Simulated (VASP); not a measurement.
# Al3Ga5O12 (P1) in VASP: a series of runs

Runs on Al3Ga5O12. Level: PBEsol. Tasks: single point.

Program: VASP 6.6.1. These are calculated values, not measurements. Logs are shortened: lines on timing, memory, paths and dates and some standing lists are left out, and cuts for length are marked.

## Step 1: The cell of the first run

The typed cell holds 160 atoms: a = 12.101 Å, b = 11.994 Å, c = 11.488 Å, α = 90.00°, β = 103.85°, γ = 90.00°.

## Step 2: Single point, PBEsol

File INCAR:

```
PREC = Accurate ; ENCUT = 520
EDIFF = 1E-6 ; ISMEAR = -1
SIGMA = 0.05 ; LREAL = Auto
LASPH = True ; NELM = 100
ALGO = Normal ; ISIF = 2
LWAVE = False ; LCHARG = False
GGA = PS ; NBANDS = 670
LUSENCCL = False
```

File KPOINTS:

```
Automatic mesh
0
Gamma
  1 1 1
  0.5 0.5 0.5
```

File POSCAR:

```
Al3Ga5O12
1.0
   12.1007910000      0.0000000000     -0.0108180000
    0.0000000000     11.9943100000      0.0000000000
   -2.7398660000      0.0000000000     11.1561120000
Al Ga O
24 40 96
Direct
    0.4097590000      0.1239370000      0.1032790000
    0.4079230000      0.3743080000      0.6034420000
    0.4088670000      0.6250710000      0.1032900000
    0.4104130000      0.6266340000      0.6025940000
    0.4085560000      0.8752160000      0.6011450000
    0.1597400000      0.1225840000      0.1595160000
[... 152 lines left out ...]
    0.9957090000      0.8753430000      0.1276520000
    0.9962170000      0.8725170000      0.6275180000
```

Potentials or basis: VASP PAW PBE potentials, release 64 (Al, Ga_d, O).

Command:

```bash
$ cat potpaw_PBE.64/Al/POTCAR potpaw_PBE.64/Ga_d/POTCAR potpaw_PBE.64/O/POTCAR > POTCAR
$ mpirun -np 1 vasp_std > vasp.out
```

OUTCAR:

```text
PREC = Accurate
   ENCUT = 520
   EDIFF = 1E-6
   ISMEAR = -1
   LREAL = Auto
   LASPH = True
   NELM = 100
   ISIF = 2
   GGA = PS

 ion  position               nearest neighbor table
   1  0.410  0.124  0.103- 121 1.77  66 1.82  73 1.84 123 1.85  27 2.95  26 3.03   6 3.24  15 3.27

   2  0.408  0.374  0.603-  76 1.78 126 1.83 124 1.84  67 1.85  25 2.98   4 3.03  17 3.33
   3  0.409  0.625  0.103-  77 1.79 127 1.79 125 1.81  70 1.83  26 2.98  27 3.03  19 3.30
   4  0.410  0.627  0.603- 128 1.81  69 1.83 126 1.84  78 1.86   5 2.98   2 3.03   7 3.22  20 3.28

   5  0.409  0.875  0.601-  71 1.78 122 1.79 128 1.79  80 1.85   4 2.98  25 3.01  18 3.24   9 3.24
                            20 3.26  16 3.33
   6  0.160  0.123  0.160-  89 1.90 153 1.94  91 1.96  73 2.02 105 2.05 107 2.07   8 2.96  29 3.01
                            49 3.04  18 3.06   1 3.24  13 3.34
   7  0.163  0.624  0.660-  94 1.89  96 1.93  78 1.94 158 1.97 110 2.00 112 2.06  30 3.00   9 3.01
                            19 3.02  52 3.04   4 3.22  11 3.31
   8  0.159  0.876  0.159-  89 1.92 159 1.92  95 1.96  79 1.96 111 2.05 105 2.06   6 2.96  31 3.00
                            20 3.05  18 3.07  12 3.30
   9  0.158  0.875  0.657- 160 1.91  90 1.94  96 1.95  80 1.98 112 2.02 106 2.05   7 3.01  28 3.03
                            48 3.06  52 3.09   5 3.24  11 3.26
  10  0.092  0.500  0.900-  93 1.79  86 1.82  84 1.86 110 1.86  12 2.98  35 3.02  19 3.22  24 3.31

  11  0.092  0.751  0.397-  96 1.79  87 1.82  85 1.83 111 1.85  36 2.98  32 3.00  20 3.24   9 3.26
                             7 3.31
  12  0.090  0.748  0.896-  86 1.83  95 1.83  88 1.83 112 1.84  10 2.98  33 3.05  24 3.30   8 3.30

  13  0.907  0.250  0.101- 153 1.80 155 1.80 100 1.82 115 1.85  39 2.99  37 3.01   6 3.34
  14  0.909  0.249  0.603- 154 1.78 156 1.83 116 1.83  99 1.83  38 3.01  40 3.02  17 3.22
  15  0.658  0.003  0.156- 137 1.87 143 1.95 121 1.95 113 2.00 151 2.07 145 2.10  43 2.95  46 3.04
                            58 3.08  63 3.12   1 3.27
  16  0.662  0.999  0.660- 144 1.93 114 1.93 138 1.96 122 1.98 152 2.01 146 2.07  47 2.97  17 2.99
                            64 2.99  59 3.05   5 3.33
  17  0.660  0.248  0.658- 138 1.89 124 1.92 140 1.94 116 1.95 146 2.02 148 2.07  16 2.99  45 3.05
                            59 3.06  61 3.07  14 3.22  21 3.29   2 3.33
  18  0.344  0.999  0.343- 129 1.90  65 1.92  71 1.94 105 2.01  79 2.02  73 2.07  49 2.96  20 2.97
                             6 3.06   8 3.07   5 3.24
  19  0.339  0.497  0.842-  68 1.89  70 1.93 134 1.95 110 1.98  76 2.05  78 2.08  50 3.00   7 3.02
                            52 3.02  30 3.05  10 3.22   3 3.30  22 3.31  23 3.34
  20  0.342  0.751  0.341-  71 1.93 135 1.93  69 1.94 111 1.97  79 2.05  77 2.07  18 2.97  51 2.99
                             8 3.05  31 3.09  11 3.24   5 3.26   4 3.28
  21  0.589  0.376  0.397- 131 1.80 140 1.81 133 1.83 147 1.83  55 2.97  53 3.01  17 3.29
  22  0.592  0.375  0.899- 139 1.80 134 1.81 148 1.83 132 1.84  54 3.01  23 3.03  19 3.31
  23  0.590  0.628  0.898- 136 1.77 141 1.79 150 1.82 134 1.83  57 2.96  22 3.03  24 3.23  19 3.34
[... 33 lines left out ...]
  50  0.344  0.247  0.842- 132 1.89  66 1.92  68 1.93  74 2.00 108 2.01  76 2.09  19 3.00
  51  0.340  0.502  0.341-  69 1.89  67 1.92 133 1.94 109 2.01  77 2.02  75 2.05  20 2.99
[... 370 lines left out ...]
   IALGO  =     38    algorithm
   IMIX   =      4    mixing-type and parameters
     AMIX     =   0.40;   BMIX     =  1.00
     AMIX_MAG =   1.60;   BMIX_MAG =  1.00
  volume/ion in A,a.u.               =      10.12        68.28
  Fermi-wavevector in a.u.,A,eV,Ry     =   1.468318  2.774720 29.333606  2.155959
  Thomas-Fermi vector in A             =   2.583831
   LORBIT       =      0    0 simple, 1 ext, 2 COOP (PROOUT), +10 PAW based schemes
   GGA     = PS    functional components
   LHFCALC =     F    Hartree Fock is set to
   AEXX    =    0.0000 exact exchange contribution
   IVDW    =     0    specifies the selected vdW correction
   LEPSILON=     F    determine dielectric tensor
   LRPA    =     F    only Hartree local field effects (RPA)
 non-spin polarized calculation
  energy-cutoff  :      520.00
  volume of cell :     1618.85
 maximum number of plane-waves:     43572
 NGX is ok and might be reduce to    90

 number of electron    1168.0000036 magnetization

 Free energy of the ion-electron system (eV)
  ---------------------------------------------------
  ext. energy  EPLUGINS =         0.00000000
  ---------------------------------------------------
  free energy    TOTEN  =     -1103.36431495 eV

  energy without entropy =    -1103.36431495  energy(sigma->0) =    -1103.36431495

 E-fermi :   5.5875     XC(G=0): -11.6892

 val. band max:        4.2629165969   @ k =   0.5000   0.5000   0.5000
 cond. band min:       8.7661225289   @ k =   0.5000   0.5000   0.5000
 fundamental gap:      4.5032059320
 Fermi energy:         5.5875306473

 k-point     1 :       0.5000    0.5000    0.5000
  band No.  band energies     occupation
      1     -14.7151      2.00000
      2     -14.5741      2.00000
      3     -14.5146      2.00000
      4     -14.4425      2.00000
      5     -14.3965      2.00000
      6     -14.3331      2.00000
[... 588 lines left out ...]
    595      10.4601      0.00000
    596      10.5397      0.00000
 [bands above 596 left out]

------------------------ aborting loop because EDIFF is reached ----------------------------------------

  FORCE on cell =-STRESS in cart. coord.  units (eV):
  Direction    XX          YY          ZZ          XY          YZ          ZX
  --------------------------------------------------------------------------------------
  -------------------------------------------------------------------------------------
  Total       14.6825975     19.4099639     12.9332219      1.8190301      1.4503361      1.9657929
  in kB       14.5313828     19.2100625     12.8000239      1.8002961      1.4353993      1.9455473
  external PRESSURE =      15.5138231 kB  Pullay stress =       0.0000000 kB

 VOLUME and BASIS-vectors are now :
 -----------------------------------------------------------------------------
  energy-cutoff  :      520.00
  volume of cell :     1618.85
      direct lattice vectors                 reciprocal lattice vectors
    12.100791000  0.000000000 -0.010818000     0.082657374 -0.000000000  0.020300095
     0.000000000 11.994310000  0.000000000    -0.000000000  0.083372866 -0.000000000
    -2.739866000  0.000000000 11.156112000     0.000080152 -0.000000000  0.089656648

 POSITION                                       TOTAL-FORCE (eV/Angst)
 -----------------------------------------------------------------------------------
      4.67544      1.48654      1.14776         0.017897      1.211770     -0.127790
      3.28284      4.48957      6.72765         1.081099      0.071886     -0.988433
      4.66461      7.49730      1.14789         0.330028     -0.055644     -0.586367
      3.31530      7.51604      6.71817         0.321171     -0.226953     -0.209566
      3.29679     10.49761      6.70202         0.072251     -0.006813      0.361231
      1.49593      1.47031      1.77785        -0.273490      0.690958     -0.156432
[... 152 lines left out ...]
     11.69912     10.49914      1.41333         1.560311     -0.805973      0.428419
     10.33570     10.46524      6.98988         1.415923      0.873260      0.444754
 -----------------------------------------------------------------------------------
    total drift:                                0.051194      0.023310      0.007892

  FREE ENERGIE OF THE ION-ELECTRON SYSTEM (eV)
  ---------------------------------------------------
  free  energy   TOTEN  =     -1103.3643149505 eV

  energy  without entropy=    -1103.3643149505  energy(sigma->0) =    -1103.36431495
```

OSZICAR:

```text
N       E                     dE             d eps       ncg     rms          rms(c)
DAV:   1     0.268343466889E+05    0.26834E+05   -0.39878E+05  1340   0.282E+03
DAV:   2     0.602732309632E+04   -0.20807E+05   -0.19867E+05  1348   0.890E+02
DAV:   3    -0.388798530369E+03   -0.64161E+04   -0.60782E+04  1780   0.351E+02
[... 14 lines left out ...]
DAV:  18    -0.110336432200E+04   -0.21153E-04   -0.28792E-04  1520   0.420E-02    0.171E-02
DAV:  19    -0.110336432135E+04    0.65235E-06   -0.24767E-05  2120   0.227E-02    0.144E-02
DAV:  20    -0.110336431696E+04    0.43885E-05   -0.11135E-05  1664   0.348E-02    0.756E-03
DAV:  21    -0.110336431572E+04    0.12411E-05   -0.10533E-05  1520   0.218E-02    0.678E-03
DAV:  22    -0.110336431495E+04    0.76546E-06   -0.20138E-06   968   0.160E-02
   1 F= -.11033643E+04 E0= -.11033643E+04  d E =-.197920E-10
```

Run time: 5.6 min. Hardware: 1 × NVIDIA H100 80GB with 1 thread of AMD EPYC 7R13 (Zen 3), shared host; peak memory 2.4 GiB.

What came out:

* Free energy: -1103.3643 eV
* Pressure: 1.6 GPa
* Largest force: 2.446 eV/Å
* Band gap on the k mesh: 4.50 eV

Stress tensor (GPa, compression positive):
```
1.45 0.18 0.19
0.18 1.92 0.14
0.19 0.14 1.28
```

Levels at points of the mesh, in eV from the valence-band top:
| k point | band 581 | band 582 | band 583 | band 584 | band 585 | band 586 | band 587 | band 588 |
| --- | --- | --- | --- | --- | --- | --- | --- | --- |
| (0.50, 0.50, 0.50) | -0.07 | -0.06 | -0.04 | 0.00 | 4.50 | 4.64 | 4.65 | 4.71 |

Caveat: the k points lie up to 0.56 Å⁻¹ apart; the PAW data sets were made with another functional, which shifts forces and pressure a little; a shifted mesh leaves out Γ, where band edges can lie. A k mesh can miss the band edges.

[end of part 1 of 2]
